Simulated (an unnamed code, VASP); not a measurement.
# Two plane-wave programs on K3Cd2Os

Contents of INCAR:

```
SYSTEM = K3Cd2Os
PREC = Accurate ; ENCUT = 600
EDIFF = 1E-6 ; ISMEAR = 0
SIGMA = 0.1 ; LREAL = .False.
LASPH = .True. ; NELM = 100
ALGO = Fast ; ISIF = 3
LWAVE = .False. ; LCHARG = .False.
GGA = PE ; IBRION = 2
NSW = 90 ; EDIFFG = -0.04
```

Contents of KPOINTS:

```
regular mesh
0
Gamma
  4 4 2
  0 0 0
```

File POSCAR:

```
K3Cd2Os
1.0
    4.3990530400      0.0000000000      0.0000000000
    0.0000000000      4.3990530400      0.0000000000
    0.0000000000      0.0000000000      9.5477970800
K Cd Os
3 2 1
Direct
    0.5000000000      0.5000000000      0.7271514400
    0.5000000000      0.5000000000      0.4234921400
    0.0000000000      0.0000000000      0.0890026100
    0.0000000000      0.5000000000      0.7832693700
    0.5000000000      0.0000000000      0.7832693700
    0.5000000000      0.5000000000      0.1437536100
```

Input for the unnamed code:

```yaml
crystal:
  lattice:
    - [4.39905304, 0.0, 0.0]
    - [0.0, 4.39905304, 0.0]
    - [0.0, 0.0, 9.54779708]
  atoms:
    - { symbol: K, position: [0.5, 0.5, 0.72715144] }
    - { symbol: K, position: [0.5, 0.5, 0.42349214] }
    - { symbol: K, position: [0.0, 0.0, 0.08900261] }
    - { symbol: Cd, position: [0.0, 0.5, 0.78326937] }
    - { symbol: Cd, position: [0.5, 0.0, 0.78326937] }
    - { symbol: Os, position: [0.5, 0.5, 0.14375361] }
basis:
  ecutwfc: 420
kpoints:
  mp_grid: { grid: [4, 4, 2] }
hamiltonian:
  xc: pbe
scf:
  occupations: { method: gaussian, width: 0.1 }
  lower_state_search: "off"
output:
  forces: true
  stress: true
  eigenvalues: true
relax:
  adjacent_minimum: "off"
  f_tol: 0.04
  max_steps: 70
  cell: { stress_tol: 0.4 }
```

Alike in both runs: task relaxation of cell and atoms; functional PBE; k mesh 4 × 4 × 2; occupations gaussian, width 0.1 eV; no spin polarisation.

|  | VASP | unnamed code |
| --- | --- | --- |
| version | VASP 6.6.1 | unnamed code |
| potentials or method | VASP PAW PBE potentials, release 64 (K_sv, Cd, Os), cutoff 600 eV | scalar-relativistic, plane waves, PAW |
| valence electrons in the cell | 59 | 83 |

```tsv
	VASP	unnamed code	unnamed code less VASP
gap on the k mesh at the Fermi level, each at its own relaxed structure (eV)	none	none	-
relaxed volume (Å³/atom)	47.73	47.62	-0.117
relaxed length of the cell vector where the two differ most in proportion (Å)	11.313	11.281	-0.0320
```

A gap of «none» marks a metal or a gap that the smearing closes. VASP's potentials hold 59 valence electrons a cell and the unnamed code's 83, so a difference there can come from the potentials and not from the codes.

Neither program's run includes spin-orbit coupling. Noted on VASP's run: the volume moved by over 15 %.

Cost of the runs:

|  | unnamed code | VASP |
| --- | --- | --- |
| wall time | 77 s | not given |
| run on | 1 thread | 1 core |
| processor | Intel Xeon 6975P-C (Granite Rapids) | AMD EPYC 9R45 (Zen 5) |
| launch command | `dft run input.yaml --threads 1 --pin off --max-ram 2560MiB --backend cpu --events-out ev --progress --plain --runs-dir out` | `mpirun -np 1 vasp_std > vasp.out` |

Each run was timed once on a host shared with other jobs, which can slow it. The unnamed code's time covers its whole relaxation, of 17 steps. The unnamed code was a development build. These times show the scale of the cost.
